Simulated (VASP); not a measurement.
# Sn8O15 (a cell with a defect) in VASP: further runs

The runs below take Sn8O15 (a cell with a defect) through single point, with PBE.

Everything below comes from runs of VASP 6.6.1. Logs are shortened: lines on timing, memory, paths and dates and some standing lists are left out, and cuts for length are marked.

## 1. The cell of the first run

The cell holds a defect, 23 atoms: a = 6.827 Å, b = 6.827 Å, c = 6.476 Å, α = 90.00°, β = 90.00°, γ = 90.00°.

## 2. Single point, PBE

The input, INCAR:

```
SYSTEM = Sn8O15
PREC     = Accurate       ! precision mode
ENCUT    = 520            ! plane-wave cutoff, eV
EDIFF    = 1E-6           ! SCF threshold, eV
ISMEAR   = 0              ! smearing method
SIGMA    = 0.01           ! smearing width, eV
LREAL    = .False.        ! projectors in reciprocal space
LASPH    = .True.         ! aspherical terms in the spheres
NELM     = 120            ! most SCF steps
ALGO     = Normal         ! electronic algorithm
ISIF     = 2              ! what is computed and relaxed
LWAVE    = .False.        ! write WAVECAR
LCHARG   = .True.         ! write CHGCAR
GGA      = PE             ! functional
LELF     = .True.         ! ELF
LVHAR    = .True.       
NBANDS   = 118            ! bands
GGA_COMPAT= .False.
```

The input, KPOINTS:

```
Automatic mesh
0
Gamma
  1 1 1
  0.25 0.25 0.25
```

The input, POSCAR:

```
Sn8O15
1.0
    4.8274600320      4.8274600320      0.0000000000
   -4.8274600320      4.8274600320      0.0000000000
    0.0000000000      0.0000000000      6.4759066843
Sn O
8 15
Direct
    0.0069410269      0.4996396153      0.2537708122
    0.4985737521      0.0005512600      0.2498325426
    0.0006702760      0.0003514842     -0.0003705251
    0.5035115660      0.5000379672     -0.0004533628
    0.0039098684      0.5008442092      0.7482548175
    0.4993704880      0.0004552797      0.7498881598
   -0.0013150637      0.0004591010      0.4995548418
    0.5011297555      0.5011424573      0.4995544036
    0.0036475273      0.8071017791      0.2514144484
    0.4921782672      0.3068233893      0.2503476442
    0.0019828631      0.1924021255      0.2507121706
    0.4920737773      0.6942910822      0.2495994683
    0.3066832186      0.0011770775     -0.0006038499
    0.8108856211      0.5011852729      0.0017158509
    0.1973082796      0.4997721835     -0.0004997196
    0.6933095811      0.0033283564      0.0003736271
    0.0020623435      0.8076956930      0.7482749983
    0.4951031608      0.3068087574      0.7486048608
    0.0024432599      0.1936285987      0.7481383961
    0.4980005501      0.6943503270      0.7501058015
    0.3060656556      0.0003727253      0.5000264017
    0.8038861845      0.5009887026      0.5005594685
    0.6923562602     -0.0002073248      0.4994005235
```

Potentials or basis: VASP PAW PBE potentials, release 64 (Sn_d, O).

Command:

```console
> cat potpaw_PBE.64/Sn_d/POTCAR potpaw_PBE.64/O/POTCAR > POTCAR
> mpirun -np 1 vasp_std > vasp.out
```

OUTCAR:

```text
SYSTEM = Sn8O15
   PREC = Accurate
   ENCUT = 520
   EDIFF = 1E-6
   ISMEAR = 0
   LREAL = .False.
   LASPH = .True.
   NELM = 120
   ISIF = 2
   GGA = PE

 ion  position               nearest neighbor table
   1  0.007  0.500  0.254-  15 2.10  11 2.10   9 2.10  14 2.11  22 2.12   5 3.20   5 3.27   8 3.73

   2  0.499  0.001  0.250-  13 2.08  21 2.09  23 2.09  12 2.09  10 2.09  16 2.09   6 3.24   6 3.24

   3  0.001  0.000  1.000-  11 2.09  13 2.09  17 2.09  19 2.10   9 2.10  16 2.10   7 3.24   7 3.24

   4  0.504  0.500  1.000-  15 2.09  20 2.09  10 2.09  18 2.09  12 2.09  14 2.10   8 3.24   8 3.24

   5  0.004  0.501  0.748-  17 2.09  15 2.10  19 2.10  14 2.10  22 2.11   1 3.20   1 3.27   8 3.76

   6  0.499  0.000  0.750-  13 2.08  21 2.09  23 2.09  20 2.09  18 2.09  16 2.09   2 3.24   2 3.24

   7  0.999  0.000  0.500-  11 2.08   9 2.08  17 2.08  19 2.08  23 2.09  21 2.10   3 3.24   3 3.24

   8  0.501  0.501  0.500-  22 2.07  12 2.09  18 2.09  10 2.09  20 2.09   4 3.24   4 3.24   1 3.73
                             5 3.76
   9  0.004  0.807  0.251-   7 2.08   3 2.10   1 2.10
  10  0.492  0.307  0.250-   8 2.09   2 2.09   4 2.09
  11  0.002  0.192  0.251-   7 2.08   3 2.09   1 2.10
  12  0.492  0.694  0.250-   8 2.09   2 2.09   4 2.09
  13  0.307  0.001  0.999-   6 2.08   2 2.08   3 2.09
  14  0.811  0.501  0.002-   4 2.10   5 2.10   1 2.11
  15  0.197  0.500  1.000-   4 2.09   5 2.10   1 2.10
  16  0.693  0.003  0.000-   2 2.09   6 2.09   3 2.10
  17  0.002  0.808  0.748-   7 2.08   3 2.09   5 2.09
  18  0.495  0.307  0.749-   8 2.09   6 2.09   4 2.09
  19  0.002  0.194  0.748-   7 2.08   3 2.10   5 2.10
  20  0.498  0.694  0.750-   6 2.09   4 2.09   8 2.09
  21  0.306  0.000  0.500-   2 2.09   6 2.09   7 2.10
  22  0.804  0.501  0.501-   8 2.07   5 2.11   1 2.12
  23  0.692  1.000  0.499-   2 2.09   6 2.09   7 2.09

  LATTYP: Found a simple tetragonal cell.
 ALAT       =     6.8270594491
 C/A-ratio  =     0.9485645661

  Lattice vectors:

 A1 = (   4.8274600320,   4.8274600320,   0.0000000000)
 A2 = (  -4.8274600320,   4.8274600320,   0.0000000000)
 A3 = (   0.0000000000,   0.0000000000,   6.4759066843)

Analysis of symmetry for initial positions (statically):
=====================================================================
 Subroutine PRICEL returns:
 Original cell was already a primitive cell.

 Routine SETGRP: Setting up the symmetry group for a
 simple tetragonal supercell.

 Subroutine GETGRP returns: Found  1 space group operations
 (whereof  1 operations were pure point group operations)
 out of a pool of 16 trial point group operations.

The static configuration has the point symmetry C_1 .

Analysis of symmetry for dynamics (positions and initial velocities):
=====================================================================
 Subroutine PRICEL returns:
 Original cell was already a primitive cell.

 Routine SETGRP: Setting up the symmetry group for a
 simple tetragonal supercell.

 Subroutine GETGRP returns: Found  1 space group operations
 (whereof  1 operations were pure point group operations)
 out of a pool of 16 trial point group operations.

The dynamic configuration has the point symmetry C_1 .

 Subroutine INISYM returns: Found  1 space group operations
 (whereof  1 operations are pure point group operations),
 and found     1 'primitive' translations

----------------------------------------------------------------------------------------

                                     Primitive cell

  volume of cell :     301.8339

  direct lattice vectors                    reciprocal lattice vectors
     4.827460032  4.827460032  0.000000000     0.103574136  0.103574136  0.000000000
    -4.827460032  4.827460032  0.000000000    -0.103574136  0.103574136  0.000000000
     0.000000000  0.000000000  6.475906684     0.000000000  0.000000000  0.154418531

  length of vectors
     6.827059449  6.827059449  6.475906684     0.146475947  0.146475947  0.154418531

  position of ions in fractional coordinates (direct lattice)
     0.006941027  0.499639615  0.253770812
     0.498573752  0.000551260  0.249832543
     0.000670276  0.000351484  0.999629475
     0.503511566  0.500037967  0.999546637
     0.003909868  0.500844209  0.748254817
     0.499370488  0.000455280  0.749888160
[... 15 lines left out ...]
     0.803886185  0.500988703  0.500559469
     0.692356260  0.999792675  0.499400524

  ion indices of the primitive-cell ions
   primitive index   ion index
                 1           1
                 2           2
                 3           3
                 4           4
                 5           5
                 6           6
[... 15 lines left out ...]
                22          22
                23          23

----------------------------------------------------------------------------------------

 KPOINTS: Automatic mesh

Automatic generation of k-mesh.
 Grid dimensions read from file:
 generate k-points for:    1    1    1

 Generating k-lattice:

  Cartesian coordinates                     Fractional coordinates (reciprocal lattice)
     0.103574136  0.103574136  0.000000000     1.000000000  0.000000000  0.000000000
    -0.103574136  0.103574136  0.000000000     0.000000000  1.000000000  0.000000000
     0.000000000  0.000000000  0.154418531     0.000000000  0.000000000  1.000000000

  Length of vectors
     0.146475947  0.146475947  0.154418531

  Shift w.r.t. Gamma in fractional coordinates (k-lattice)
     0.250000000  0.250000000  0.250000000

 Subroutine IBZKPT returns following result:
 ===========================================

 Found      4 irreducible k-points:

 Following reciprocal coordinates:
            Coordinates               Weight
  0.250000  0.250000  0.250000      2.000000
 -0.250000  0.250000  0.250000      2.000000
 -0.250000 -0.250000  0.250000      2.000000
  0.250000 -0.250000  0.250000      2.000000
   k-points           NKPTS =      4   k-points in BZ     NKDIM =      4   number of bands    NBANDS=    118
   number of dos      NEDOS =    301   number of ions     NIONS =     23
   total plane-waves  NPLWV = 139968
   dimension x,y,z NGX =    54 NGY =   54 NGZ =   48
   dimension x,y,z NGXF=   108 NGYF=  108 NGZF=   96
   ions per type =               8  15
   NGX,Y,Z   is equivalent  to a cutoff of  13.15, 13.15, 12.32 a.u.
   NGXF,Y,Z  is equivalent  to a cutoff of  26.30, 26.30, 24.64 a.u.
 SYSTEM =  Sn8O15
   PREC   = accura    normal or accurate (medium, high low for compatibility)
   ISTART =      0    job   : 0-new  1-cont  2-samecut
   ICHARG =      2    charge: 1-file 2-atom 10-const
   ISPIN  =      1    spin polarized calculation?
   LNONCOLLINEAR =      F non collinear calculations
   LSORBIT =      F    spin-orbit coupling
   LASPH  =      T    aspherical Exc in radial PAW
   ENCUT  =  520.0 eV  38.22 Ry    6.18 a.u.  12.69 12.69 12.04*2*pi/ulx,y,z
   NELM   =    120;   NELMIN=  2; NELMDL= -5     # of ELM steps
   EDIFF  = 0.1E-05   stopping-criterion for ELM
   LREAL  =      F    real-space projection
   EDIFFG = 0.1E-04   stopping-criterion for IOM
   NSW    =      0    number of steps for IOM
   IBRION =     -1    ionic relax: 0-MD 1-quasi-New 2-CG
   NFREE  =      0    steps in history (QN), initial steepest desc. (CG)
   ISIF   =      2    stress and relaxation
   ISYM   =      2    0-nonsym 1-usesym 2-fastsym
   POTIM  = 0.5000    time-step for ionic-motion
   TEBEG  =    0.0;   TEEND  =   0.0 temperature during run
   PSTRESS=    0.0 pullay stress
   NELECT =     202.0000    total number of electrons
   NUPDOWN=      -1.0000    fix difference up-down
   EMIN   =  10.00;   EMAX   =-10.00  energy-range for DOS
   EFERMI =   0.00;   METHOD = LEGACY
   ISMEAR =     0;   SIGMA  =   0.01  broadening in eV -4-tet -1-fermi 0-gaus
   EFERMI_NEDOS =   21; number of points for ismear=-14 and -15
   IALGO  =     38    algorithm
   IMIX   =      4    mixing-type and parameters
     AMIX     =   0.40;   BMIX     =  1.00
     AMIX_MAG =   1.60;   BMIX_MAG =  1.00
  volume/ion in A,a.u.               =      13.12        88.56
  Fermi-wavevector in a.u.,A,eV,Ry     =   1.431977  2.706044 27.899528  2.050557
  Thomas-Fermi vector in A             =   2.551655
   LORBIT       =      0    0 simple, 1 ext, 2 COOP (PROOUT), +10 PAW based schemes
   GGA     = PE    functional components
   LHFCALC =     F    Hartree Fock is set to
   AEXX    =    0.0000 exact exchange contribution
   IVDW    =     0    specifies the selected vdW correction
   LEPSILON=     F    determine dielectric tensor
   LRPA    =     F    only Hartree local field effects (RPA)
 non-spin polarized calculation
 Gauss-broadening in eV      SIGMA  =   0.01
  energy-cutoff  :      520.00
  volume of cell :      301.83
 maximum number of plane-waves:      8114
 NGX is ok and might be reduce to    50

 number of electron     202.0000036 magnetization

 Free energy of the ion-electron system (eV)
  ---------------------------------------------------
  ext. energy  EPLUGINS =         0.00000000
  ---------------------------------------------------
  free energy    TOTEN  =      -140.46890652 eV

  energy without entropy =     -140.46890652  energy(sigma->0) =     -140.46890652

 E-fermi :   6.3799     XC(G=0): -10.8446

 val. band max:        6.3065859672   @ k =  -0.2500   0.2500   0.2500
 cond. band min:       8.1038908631   @ k =   0.2500  -0.2500   0.2500
 fundamental gap:      1.7973048959
 Fermi energy:         6.3798684773

 k-point     1 :       0.2500    0.2500    0.2500
  band No.  band energies     occupation
      1     -15.4979      2.00000
      2     -15.4817      2.00000
      3     -15.4222      2.00000
      4     -15.4048      2.00000
      5     -15.3262      2.00000
      6     -15.3039      2.00000
[... 105 lines left out ...]
    112      12.5075      0.00000
    113      12.7404      0.00000

 k-point     2 :      -0.2500    0.2500    0.2500
  band No.  band energies     occupation
      1     -15.4978      2.00000
      2     -15.4825      2.00000
      3     -15.4220      2.00000
      4     -15.4045      2.00000
      5     -15.3276      2.00000
      6     -15.3017      2.00000
[... 105 lines left out ...]
    112      12.4985      0.00000
    113      12.7387      0.00000

 k-point     3 :      -0.2500   -0.2500    0.2500
  band No.  band energies     occupation
      1     -15.4985      2.00000
      2     -15.4818      2.00000
      3     -15.4215      2.00000
      4     -15.4048      2.00000
      5     -15.3279      2.00000
      6     -15.3012      2.00000
[... 105 lines left out ...]
    112      12.5026      0.00000
    113      12.7365      0.00000

 k-point     4 :       0.2500   -0.2500    0.2500
  band No.  band energies     occupation
      1     -15.4987      2.00000
      2     -15.4808      2.00000
      3     -15.4216      2.00000
      4     -15.4047      2.00000
      5     -15.3275      2.00000
      6     -15.3030      2.00000
[... 105 lines left out ...]
    112      12.4974      0.00000
    113      12.7376      0.00000
 [bands above 113 left out]

------------------------ aborting loop because EDIFF is reached ----------------------------------------

  FORCE on cell =-STRESS in cart. coord.  units (eV):
  Direction    XX          YY          ZZ          XY          YZ          ZX
  --------------------------------------------------------------------------------------
  -------------------------------------------------------------------------------------
  Total        3.7867425      3.8448834      2.7021009     -2.7172704     -0.0295066     -0.0924926
  in kB       20.1005714     20.4091918     14.3431383    -14.4236603     -0.1566251     -0.4909641
  external PRESSURE =      18.2843005 kB  Pullay stress =       0.0000000 kB

 VOLUME and BASIS-vectors are now :
 -----------------------------------------------------------------------------
  energy-cutoff  :      520.00
  volume of cell :      301.83
      direct lattice vectors                 reciprocal lattice vectors
     4.827460032  4.827460032  0.000000000     0.103574136  0.103574136  0.000000000
    -4.827460032  4.827460032  0.000000000    -0.103574136  0.103574136  0.000000000
     0.000000000  0.000000000  6.475906684     0.000000000  0.000000000  0.154418531

 POSITION                                       TOTAL-FORCE (eV/Angst)
 -----------------------------------------------------------------------------------
     -2.37848      2.44550      1.64340        -0.012352      0.051467      0.051489
      2.40418      2.40951      1.61789        -0.013997     -0.000388     -0.007244
      0.00154      0.00493      6.47351         0.019557     -0.012990      0.008977
      0.01677      4.84460      6.47297         0.023896     -0.008348      0.031788
     -2.39893      2.43668      4.84563         0.050463     -0.002993     -0.021621
      2.40849      2.41289      4.85621        -0.025605      0.015670     -0.006983
[... 15 lines left out ...]
      1.46223      6.29923      3.24158         0.003380     -0.019845     -0.060660
     -1.48414      8.16878      3.23407         0.009506      0.025551      0.006823
 -----------------------------------------------------------------------------------
    total drift:                                0.000959     -0.001750      0.000275

  FREE ENERGIE OF THE ION-ELECTRON SYSTEM (eV)
  ---------------------------------------------------
  free  energy   TOTEN  =      -140.4689065164 eV

  energy  without entropy=     -140.4689065164  energy(sigma->0) =     -140.46890652
```

Run time: 4.6 min. Hardware: 1 thread of Intel Xeon (Emerald Rapids), shared host; peak memory 0.38 GiB.

Results:

| Item | Value |
| --- | --- |
| Free energy | -140.4689 eV |
| Pressure | 1.8 GPa |
| Largest force | 0.085 eV/Å |
| Band gap on the k mesh | 1.80 eV |

Forces on the atoms (eV/Å):
```
Sn  -0.012  0.051  0.051
Sn  -0.014  0.000 -0.007
Sn   0.020 -0.013  0.009
Sn   0.024 -0.008  0.032
Sn   0.050 -0.003 -0.022
Sn  -0.026  0.016 -0.007
Sn   0.019 -0.007  0.002
Sn  -0.026 -0.047  0.002
O   -0.025 -0.006 -0.028
O    0.032  0.015  0.002
O   -0.048  0.060  0.036
O    0.001  0.054  0.002
O    0.002 -0.025 -0.007
O    0.002 -0.027 -0.017
O    0.007  0.026 -0.038
O    0.054 -0.020 -0.021
O    0.011  0.000  0.018
O   -0.003 -0.021  0.035
O   -0.002 -0.010 -0.002
O   -0.076 -0.024 -0.009
O   -0.002 -0.016  0.023
O    0.003 -0.020 -0.061
O    0.010  0.026  0.007
```

Stress tensor (GPa, compression positive):
```
 2.01 -1.44 -0.05
-1.44  2.04 -0.02
-0.05 -0.02  1.43
```

Caveat: spin-orbit coupling is left out, which moves the levels of the heavy elements.

(Continued in part 2 of 2.)
